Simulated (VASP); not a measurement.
Write the native input for VASP 6.6.1 that does the following.

* Task: single point
* Functional: PBE
* Potentials or basis: VASP PAW PBE potentials, release 64 (Pb_d, Se)
* Cutoff: 520 eV
* k mesh: 4 × 2 × 2
* Occupations: gaussian, width 0.1 eV
* Spin: no spin polarisation
* Dipole correction: no
* Further INCAR settings: ALGO = Normal; EDIFF = 1e-07; NBANDS = 50

The structure of PbSe lies in POSCAR:

```
PbSe
1.0
    4.2948303695      0.0005779270      0.0069421054
    0.0014653049      7.3436026861      0.0044554546
    0.0111982257      0.0072561499      8.1376317278
Pb Se
4 4
Direct
    0.4993739289      0.1643342059      0.7212488978
   -0.0007792614      0.6639664115      0.7216753938
    0.9993622841      0.3355624246      0.2221705093
    0.4991239127      0.8353657809      0.2214153729
    0.0009304851      0.0012223475      0.0284154129
    0.5001959619      0.5013639883      0.0283594628
    0.0011644815     -0.0007804288      0.5281635826
    0.5006282073      0.4989652701      0.5285513679
```

The input as run:

INCAR

```
PREC = Accurate
ENCUT = 520
EDIFF = 1E-7
ISMEAR = 0
SIGMA = 0.1
LREAL = False
LASPH = True
NELM = 80
ALGO = Normal
ISIF = 2
LWAVE = False
LCHARG = False
GGA = PE
NBANDS = 50
```

KPOINTS

```
regular mesh
0
Gamma
  4 2 2
```

Potentials or basis: VASP PAW PBE potentials, release 64 (Pb_d, Se).

Launch:

```console
$ cat potpaw_PBE.64/Pb_d/POTCAR potpaw_PBE.64/Se/POTCAR > POTCAR
$ mpirun -np 1 vasp_std > vasp.out
```

Results of the run:

```
Pressure               : 0.0 GPa
Largest force          : 0.028 eV/Å
Band gap on the k mesh : 0.86 eV
```

Caveat: the k points lie up to 0.43 Å⁻¹ apart; spin-orbit coupling is left out, which moves the levels of the heavy elements.

Run time: 90 s on 1 thread of Intel(R) Xeon(R) 6975P-C (Granite Rapids), on a shared host, peak memory 0.39 GiB.
